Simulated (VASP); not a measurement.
# BH2F3 in VASP: notebook

The runs below take BH2F3 through single point, relaxation of the atoms, with PBE+D3(BJ).

Program: VASP 6.6.1. These are calculated values, not measurements. Logs are shortened: lines on timing, memory, paths and dates and some standing lists are left out, and cuts for length are marked.

## (1) The cell of the first run

The cell holds a disordered packing, 30 atoms: a = 7.990 Å, b = 7.990 Å, c = 7.990 Å, α = 90.00°, β = 90.00°, γ = 90.00°.

## (2) Single point, PBE+D3(BJ)

INCAR

```
PREC = Accurate
ENCUT = 520
EDIFF = 1E-7
ISMEAR = -1
SIGMA = 0.05
LREAL = Auto
LASPH = True
NELM = 100
ALGO = Normal
ISIF = 2
LWAVE = False
LCHARG = False
GGA = PE
IVDW = 12
NBANDS = 86
```

KPOINTS

```
Automatic mesh
0
Gamma
  1 1 1
```

POSCAR

```
BH2F3
1.0
    7.9895700000      0.0000000000      0.0000000000
    0.0000000000      7.9895700000      0.0000000000
    0.0000000000      0.0000000000      7.9895700000
B F H
5 15 10
Direct
    0.1198187136      0.5723336800      0.4540419572
    0.5184759630      0.6747547115      0.2601016075
    0.5286266971      0.2551701781      0.8698340461
    1.0623350193      0.5311549933      0.0126915466
   -0.0288000481      0.0795912671      0.8289557511
    0.2099362043      0.4538291798      0.5220055648
   -0.0094247876      0.5438590562      0.3409695390
    0.1556904815      0.7389258746      0.4777854127
    0.6035243449      0.8229354020      0.2352441996
    0.6273554146      0.5359487432      0.2762476579
    0.3594686573      0.6754681416      0.2564092936
    0.5974664469      0.1389686804      0.9531551761
    0.5021546842      0.4131636621      0.9160067438
    0.4824665157      0.2482987195      0.7020152524
    1.0720226495      0.6866577300      0.0069590729
    0.9038784315      0.4638547506     -0.0343948423
    1.1990883114      0.4465697153      0.0414415294
   -0.1363903189      0.1352888829      0.9601768305
    0.0834713257      0.1735763001      0.7722317972
   -0.0542707555     -0.0526811831      0.7437571734
    0.8475800325      1.0172262087      0.2523540065
    0.8604468075      1.1120498350      0.2601892217
    0.6995119888      0.2085719256      0.5815206576
    0.7514672254      0.1383929298      0.5468754889
    0.2454575152      1.0385790474      1.1588608649
    0.3613461050      1.0487548141      1.1426021676
    0.3947521581      0.7751606157      0.6732152043
    0.4803262253      0.7650098816      0.6298586783
    0.3316073331      0.2919306045      0.3277272744
    0.4066927256      0.2268707828      0.3600318916
```

Potentials or basis: VASP PAW PBE potentials, release 64 (B, F, H).

Run with:

```bash
cat potpaw_PBE.64/B/POTCAR potpaw_PBE.64/F/POTCAR potpaw_PBE.64/H/POTCAR > POTCAR
mpirun -np 1 vasp_gam > vasp.out
```

OUTCAR:

```text
PREC = Accurate
   ENCUT = 520
   EDIFF = 1E-7
   ISMEAR = -1
   LREAL = Auto
   LASPH = True
   NELM = 100
   ISIF = 2
   GGA = PE
   IVDW = 12
 IVDW          = 12

 ion  position               nearest neighbor table
   1  0.120  0.572  0.454-   6 1.31   8 1.37   7 1.39
   2  0.518  0.675  0.260-  11 1.27   9 1.38  10 1.42
   3  0.529  0.255  0.870-  12 1.27  13 1.33  14 1.39
   4  0.062  0.531  0.013-  15 1.25  17 1.31  16 1.43
   5  0.971  0.080  0.829-  19 1.25  20 1.27  18 1.43
   6  0.210  0.454  0.522-   1 1.31
   7  0.991  0.544  0.341-   1 1.39
   8  0.156  0.739  0.478-   1 1.37
   9  0.604  0.823  0.235-   2 1.38
  10  0.627  0.536  0.276-   2 1.42
  11  0.359  0.675  0.256-   2 1.27
[... 11 lines left out ...]
  23  0.700  0.209  0.582-  24 0.75
  24  0.751  0.138  0.547-  23 0.75
  25  0.245  0.039  0.159-
  26  0.361  0.049  0.143-
  27  0.395  0.775  0.673-  28 0.77
  28  0.480  0.765  0.630-  27 0.77
  29  0.332  0.292  0.328-  30 0.83
  30  0.407  0.227  0.360-  29 0.83

  LATTYP: Found a simple cubic cell.
 ALAT       =     7.9895700000

  Lattice vectors:

 A1 = (   7.9895700000,   0.0000000000,   0.0000000000)
 A2 = (   0.0000000000,   7.9895700000,   0.0000000000)
 A3 = (   0.0000000000,   0.0000000000,   7.9895700000)

Analysis of symmetry for initial positions (statically):
=====================================================================
 Subroutine PRICEL returns:
 Original cell was already a primitive cell.

 Routine SETGRP: Setting up the symmetry group for a
 simple cubic supercell.

 Subroutine GETGRP returns: Found  1 space group operations
 (whereof  1 operations were pure point group operations)
 out of a pool of 48 trial point group operations.

The static configuration has the point symmetry C_1 .

Analysis of symmetry for dynamics (positions and initial velocities):
=====================================================================
 Subroutine PRICEL returns:
 Original cell was already a primitive cell.

 Routine SETGRP: Setting up the symmetry group for a
 simple cubic supercell.

 Subroutine GETGRP returns: Found  1 space group operations
 (whereof  1 operations were pure point group operations)
 out of a pool of 48 trial point group operations.

The dynamic configuration has the point symmetry C_1 .

 Subroutine INISYM returns: Found  1 space group operations
[... 130 lines left out ...]
   LREAL  =      T    real-space projection
   EDIFFG = 0.1E-05   stopping-criterion for IOM
   NSW    =      0    number of steps for IOM
   IBRION =     -1    ionic relax: 0-MD 1-quasi-New 2-CG
   NFREE  =      0    steps in history (QN), initial steepest desc. (CG)
   ISIF   =      2    stress and relaxation
   ISYM   =      2    0-nonsym 1-usesym 2-fastsym
   POTIM  = 0.5000    time-step for ionic-motion
   TEBEG  =    0.0;   TEEND  =   0.0 temperature during run
   PSTRESS=    0.0 pullay stress
   NELECT =     130.0000    total number of electrons
   NUPDOWN=      -1.0000    fix difference up-down
   EMIN   =  10.00;   EMAX   =-10.00  energy-range for DOS
   EFERMI =   0.00;   METHOD = LEGACY
   ISMEAR =    -1;   SIGMA  =   0.05  broadening in eV -4-tet -1-fermi 0-gaus
   EFERMI_NEDOS =   21; number of points for ismear=-14 and -15
   IALGO  =     38    algorithm
   IMIX   =      4    mixing-type and parameters
     AMIX     =   0.40;   BMIX     =  1.00
     AMIX_MAG =   1.60;   BMIX_MAG =  1.00
  volume/ion in A,a.u.               =      17.00       114.72
  Fermi-wavevector in a.u.,A,eV,Ry     =   1.038004  1.961544 14.659641  1.077453
  Thomas-Fermi vector in A             =   2.172469
   LORBIT       =      0    0 simple, 1 ext, 2 COOP (PROOUT), +10 PAW based schemes
   GGA     = PE    functional components
   LHFCALC =     F    Hartree Fock is set to
   AEXX    =    0.0000 exact exchange contribution
   IVDW    =    12    specifies the selected vdW correction
   LEPSILON=     F    determine dielectric tensor
   LRPA    =     F    only Hartree local field effects (RPA)
 non-spin polarized calculation
  energy-cutoff  :      520.00
  volume of cell :      510.00
 maximum number of plane-waves:      6807
 NGX is ok and might be reduce to    60
   NGX = 29   NGY = 29   NGZ = 29

 number of electron     130.0000017 magnetization

 Free energy of the ion-electron system (eV)
  ---------------------------------------------------
  ext. energy  EPLUGINS =         0.00000000
  ---------------------------------------------------
  free energy    TOTEN  =      -146.62017948 eV

  energy without entropy =     -146.62017948  energy(sigma->0) =     -146.62017948

 E-fermi :  -4.5986     XC(G=0):  -6.1082

 val. band max:       -5.8291825198   @ k =   0.0000   0.0000   0.0000
 cond. band min:       1.2042274037   @ k =   0.0000   0.0000   0.0000
 fundamental gap:      7.0334099235
 Fermi energy:        -4.5985637631

 k-point     1 :       0.0000    0.0000    0.0000
  band No.  band energies     occupation
      1     -29.6706      2.00000
      2     -29.5391      2.00000
      3     -29.4801      2.00000
      4     -29.1897      2.00000
      5     -29.1244      2.00000
      6     -28.4527      2.00000
[... 69 lines left out ...]
     76       3.8966      0.00000
     77       3.9916      0.00000
 [bands above 77 left out]

------------------------ aborting loop because EDIFF is reached ----------------------------------------

 Edisp (eV)   -0.87857

 E8    (eV) :    -0.2056

  FORCE on cell =-STRESS in cart. coord.  units (eV):
  Direction    XX          YY          ZZ          XY          YZ          ZX
  --------------------------------------------------------------------------------------
  -------------------------------------------------------------------------------------
  Total      -2.58863     6.21426    -2.04036     3.57009     0.76141    -1.88774
  in kB      -8.13225    19.52226    -6.40985    11.21553     2.39199    -5.93038
  external pressure =        1.66 kB  Pullay stress =        0.00 kB

 VOLUME and BASIS-vectors are now :
 -----------------------------------------------------------------------------
  energy-cutoff  :      520.00
  volume of cell :      510.00
      direct lattice vectors                 reciprocal lattice vectors
     7.989570000  0.000000000  0.000000000     0.125163181  0.000000000  0.000000000
     0.000000000  7.989570000  0.000000000     0.000000000  0.125163181  0.000000000
     0.000000000  0.000000000  7.989570000     0.000000000  0.000000000  0.125163181

 POSITION                                       TOTAL-FORCE (eV/Angst)
 -----------------------------------------------------------------------------------
      0.95730      4.57270      3.62760        -1.029134      2.178247     -1.548868
      4.14240      5.39100      2.07810         5.474457     -0.148087     -0.501619
      4.22350      2.03870      6.94960        -1.447768      2.755270     -3.459699
      0.49803      4.24370      0.10140        -3.230553     -3.606755     -1.128422
      7.75947      0.63590      6.62300        -3.720250      1.136272      3.228315
      1.67730      3.62590      4.17060        -0.313529     -0.073693      0.290597
[... 22 lines left out ...]
      2.64940      2.33240      2.61840         1.630105     -1.358654      0.622929
      3.24930      1.81260      2.87650        -1.419043      1.359523     -0.600536
 -----------------------------------------------------------------------------------
    total drift:                               -0.003348      0.002503     -0.006425

  FREE ENERGIE OF THE ION-ELECTRON SYSTEM (eV)
  ---------------------------------------------------
  free  energy   TOTEN  =      -147.4987469362 eV

  energy  without entropy=     -147.4987469361  energy(sigma->0) =     -147.49874694
```

OSZICAR:

```text
N       E                     dE             d eps       ncg     rms          rms(c)
DAV:   1     0.119614037686E+04    0.11961E+04   -0.74982E+04   188   0.140E+03
DAV:   2    -0.460446652692E+02   -0.12422E+04   -0.11899E+04   210   0.347E+02
DAV:   3    -0.154704565855E+03   -0.10866E+03   -0.10799E+03   200   0.111E+02
[... 11 lines left out ...]
DAV:  15    -0.146620181122E+03   -0.18416E-06   -0.38550E-05   192   0.286E-02    0.585E-03
DAV:  16    -0.146620179914E+03    0.12079E-05   -0.30888E-06   200   0.100E-02    0.265E-03
DAV:  17    -0.146620179625E+03    0.28929E-06   -0.11665E-06   192   0.640E-03    0.140E-03
DAV:  18    -0.146620179518E+03    0.10703E-06   -0.20192E-07   144   0.285E-03    0.577E-04
DAV:  19    -0.146620179478E+03    0.39363E-07   -0.52194E-08   128   0.105E-03
   1 F= -.14749875E+03 E0= -.14749875E+03  d E =-.525582E-10
```

Run time: 99 s. Hardware: 1 thread of Intel Xeon Platinum 8259CL at 2.50GHz (Skylake/Cascade Lake), shared host; peak memory 0.45 GiB.

Results:

| Quantity | Value |
| --- | --- |
| Free energy | -147.4987 eV |
| Pressure | 0.2 GPa |
| Largest force | 5.499 eV/Å |
| Dispersion energy per atom | -0.029 eV |

Forces in eV/Å, atoms in the order of the input:
```
B   -1.029  2.178 -1.549
B    5.474 -0.148 -0.502
B   -1.448  2.755 -3.460
B   -3.231 -3.607 -1.128
B   -3.720  1.136  3.228
F   -0.314 -0.074  0.291
F    1.427 -0.178  1.355
F   -0.649 -1.679  0.378
F   -0.936 -1.244  0.341
F   -2.323  1.884 -0.026
F   -1.830 -0.578 -0.103
F   -0.897 -1.412  0.994
F    0.364  0.073  1.368
F    0.184 -1.198  1.312
F    0.178  4.579 -0.028
F    2.609  0.560  0.842
F    0.198 -1.301  0.291
F    3.311 -1.437 -2.180
F    3.090  2.937 -0.630
F   -1.068 -2.953 -0.659
H    0.106  0.569  0.163
H   -0.044 -0.605  0.050
H    0.200 -0.094 -0.163
H    0.147  0.023 -0.068
H    3.590  0.225 -0.621
H   -3.733 -0.439  0.419
H    0.617 -0.061 -0.307
H   -0.487  0.084  0.373
H    1.630 -1.359  0.623
H   -1.419  1.360 -0.601
```

Stress tensor (GPa, compression positive):
```
-0.81  1.12 -0.59
 1.12  1.95  0.24
-0.59  0.24 -0.64
```

Caveat: the k points lie up to 0.79 Å⁻¹ apart.

## (3) Single point, PBE+D3(BJ)

INCAR

```
SYSTEM = BH2F3
PREC     = Accurate       ! precision mode
ENCUT    = 520            ! plane-wave cutoff, eV
EDIFF    = 1E-6           ! SCF threshold, eV
ISMEAR   = -1             ! smearing method
SIGMA    = 0.05           ! smearing width, eV
LREAL    = Auto         
LASPH    = .True.         ! aspherical terms in the spheres
NELM     = 100            ! most SCF steps
ALGO     = Normal         ! electronic algorithm
ISIF     = 2              ! what is computed and relaxed
LWAVE    = .False.        ! write WAVECAR
LCHARG   = .False.        ! write CHGCAR
GGA      = PE             ! functional
IVDW     = 12             ! dispersion correction
NBANDS   = 86             ! bands
```

KPOINTS

```
Automatic mesh
0
Gamma
  1 1 1
  0 0 0
```

POSCAR

```
BH2F3
1.0
    7.9895700000      0.0000000000      0.0000000000
    0.0000000000      7.9895700000      0.0000000000
    0.0000000000      0.0000000000      7.9895700000
B F H
5 15 10
Direct
    0.0839093969      0.5528207400      0.4448049144
    0.5612817711      0.6441898625      0.2948218740
    0.5369250160      0.3073632248      0.8803978187
    1.0306311854      0.5092514366      0.0456595286
   -0.0239061677      0.0370232691      0.8286178105
    0.2220520003      0.4647559255      0.4250666807
   -0.0366227469      0.4895006865      0.3538488304
    0.0503781806      0.6704866470      0.5542976656
    0.6326623335      0.7911189213      0.2788135031
    0.6279311653      0.5075742499      0.3420334261
    0.3873049488      0.6844548580      0.2811790872
    0.6135499157      0.1790834801      0.9764855931
    0.5179377614      0.4554813338      0.9633559754
    0.5085505227      0.3222451271      0.7252455389
    1.0429847914      0.6785596722      0.0292881845
    0.8865683635      0.4444043922      0.0095374344
    1.1644932080      0.4163553233      0.0895542564
   -0.0442451847      0.0765247692      0.9751338307
    0.0517174266      0.1424482169      0.7101007939
   -0.1103563771     -0.0663740351      0.7424429600
    0.9526795560      1.1792123982      0.2893647593
    0.8815368036      1.1853579104      0.2308384556
    0.7545712723      0.0448710006      0.4889875175
    0.6679833833     -0.0034920528      0.5024801084
    0.3482164872      0.8709980637      1.0441988743
    0.3200297388      0.9557460539      1.0708085667
    0.4186332932      0.7208773438      0.8952171393
    0.3174013120      0.7548215987      0.8749031550
    0.4297477837     -0.0102508646      0.3558514413
    0.4681102988      0.0218660078      0.2994278791
```

Potentials or basis: VASP PAW PBE potentials, release 64 (B, F, H).

Run with:

```bash
cat potpaw_PBE.64/B/POTCAR potpaw_PBE.64/F/POTCAR potpaw_PBE.64/H/POTCAR > POTCAR
mpirun -np 1 vasp_gam > vasp.out
```

It took 90 s on 1 thread of Intel Xeon Platinum 8259CL at 2.50GHz (Skylake/Cascade Lake), shared host; peak memory 0.44 GiB.

It converged, with:

- Free energy: -146.9440 eV
- Pressure: 2.0 GPa
- Largest force: 8.514 eV/Å
- Dispersion energy per atom: -0.029 eV

Forces on the atoms (eV/Å):
```
B    0.450 -1.148  0.297
B   -4.102  3.255 -0.134
B    2.129  0.380  4.506
B    1.587  1.140  0.302
B    0.905  2.157 -6.384
F    0.950  0.301  1.003
F   -1.837  0.267 -0.987
F    0.458  0.450  0.268
F    2.309 -0.001 -0.412
F    0.422 -1.630  0.217
F    1.653 -1.913  0.019
F   -1.625  1.640 -2.168
F   -0.064 -0.847  0.364
F   -0.445 -1.233 -2.667
F    0.265 -0.908  0.240
F   -1.123 -0.842 -0.374
F   -0.737  0.540 -0.560
F    0.054  0.827  5.048
F    0.767 -0.005  1.588
F   -1.551 -3.130 -0.242
H    0.269 -0.063  0.290
H   -0.303 -0.015 -0.098
H   -1.278 -0.665  0.219
H    1.296  0.810 -0.161
H   -0.145  0.415  0.231
H   -0.114  0.375  0.220
H   -2.430  0.535 -0.893
H    2.545 -1.123  0.131
H   -4.488 -3.384  6.395
H    4.181  3.816 -6.257
```

Stress tensor (GPa, compression positive):
```
 1.09  2.73 -0.33
 2.73  0.94  1.83
-0.33  1.83  4.02
```

Levels at points of the mesh, in eV from the Fermi level:
```tsv
k point	band 63	band 64	band 65	band 66	band 67	band 68
(0.00, 0.00, 0.00)	-1.85	-1.80	-1.20	5.30	5.95	6.10
```

Caveat: the k points lie up to 0.79 Å⁻¹ apart.

## (4) Single point, PBE+D3(BJ)

INCAR

```
  PREC = Accurate
  ENCUT = 520
  EDIFF = 1E-7
  ISMEAR = -1
  SIGMA = 0.05
  LREAL = Auto
  LASPH = T
  NELM = 100
  ALGO = Normal
  ISIF = 2
  LWAVE = F
  LCHARG = F
  GGA = PE
  IVDW = 12
  NBANDS = 86
```

KPOINTS

```
regular mesh
0
Gamma
  1 1 1
```

POSCAR

```
BH2F3
1.0
    7.9895700000      0.0000000000      0.0000000000
    0.0000000000      7.9895700000      0.0000000000
    0.0000000000      0.0000000000      7.9895700000
B F H
5 15 10
Direct
    0.0717185030      0.4863215417      0.4686985658
    0.5772776257      0.6707244570      0.3686931837
    0.5687289804      0.3179144810      0.9540062857
    1.0187031342      0.5186637078     -0.0352709845
   -0.0666118452      0.0490514508      0.7564487200
    0.2172832831      0.4299605611      0.4196971802
   -0.0403776424      0.4670589281      0.3460761968
    0.0299014841      0.5774403378      0.6035744101
    0.6896741627      0.7720816014      0.3190534660
    0.6088187474      0.5377385767      0.4353550942
    0.4342161093      0.7210901212      0.2908166522
    0.5577396531      0.1760920800      1.0413576701
    0.5536343007      0.4663454979      1.0511203982
    0.5335080611      0.3527974597      0.8160389107
    0.9858978643      0.6743792219     -0.0905305292
    0.8951295251      0.4144778755     -0.0407906809
    1.1699753554      0.4724534612      0.0102258319
   -0.1272784393      0.0542957881      0.9008619988
   -0.0125038018      0.1862803630      0.6754431090
   -0.0035671507     -0.0802546320      0.6677080243
    1.3648794616      1.0480163513      0.2858476739
    1.2750122973      1.0947522833      0.2921684146
    0.8695211382      0.1924383916      0.3553007233
    0.7920951941      0.1498328446      0.4082948144
    0.2152681559      1.0691438964      0.8861428087
    0.1414469114      1.0529602970      0.9555708255
    0.4531282660      0.7023031277      0.6935792540
    0.4733796687      0.7356841482      0.7935470870
    0.3277648234      0.1995351439      0.6446029010
    0.2807660487      0.2086845725      0.7364476436
```

Run with:

```bash
cat potpaw_PBE.64/B/POTCAR potpaw_PBE.64/F/POTCAR potpaw_PBE.64/H/POTCAR > POTCAR
mpirun -np 1 vasp_gam > vasp.out
```

Wall time 97 s (1 thread of Intel Xeon Platinum 8259CL at 2.50GHz (Skylake/Cascade Lake), shared host); peak memory 0.44 GiB.

Results (log left out):

* Free energy: -147.0507 eV
* Pressure: 2.7 GPa
* Largest force: 11.059 eV/Å
* Dispersion energy per atom: -0.029 eV

Forces on the atoms (eV/Å):
```
B    -0.974   0.920  -0.887
B    -3.121   3.891  -4.488
B    -0.217   1.052  11.006
B     0.522   1.965  -0.743
B     3.832  -0.245  -4.170
F     1.407  -0.205   1.078
F    -0.985   0.176   0.110
F     0.704  -0.939  -0.568
F     3.740   2.341  -0.012
F     0.553  -5.277   3.324
F    -1.212  -0.965   1.166
F     0.708  -0.178  -0.759
F     0.998  -1.258   0.381
F    -1.240   0.619 -10.415
F     0.421  -0.314   0.697
F    -1.307  -1.578   0.169
F     0.331  -0.058   0.176
F    -2.109  -0.325   2.715
F    -0.952   1.476   0.335
F    -1.236  -0.808   0.876
H    -1.456   0.727   0.094
H     1.415  -0.719  -0.064
H    -1.494  -0.860   0.927
H     1.343   0.704  -1.055
H    -1.197  -0.379   1.308
H     1.501   0.224  -0.921
H     0.397   0.755   2.222
H    -0.429  -0.728  -2.192
H    -0.853   0.141   1.578
H     0.908  -0.155  -1.886
```

Stress tensor (GPa, compression positive):
```
 2.30  1.21  1.49
 1.21  2.60 -1.87
 1.49 -1.87  3.14
```

Levels at points of the mesh, in eV from the Fermi level:
```
           k point  band 62  band 63  band 64  band 65  band 66  band 67  band 68  band 69
(0.00, 0.00, 0.00)    -1.79    -1.64    -1.38    -1.33     5.98     6.57     6.67     6.86
```

Caveat: the k points lie up to 0.79 Å⁻¹ apart; the atoms stand as in a frame of molecular dynamics.

[end of part 1 of 2]
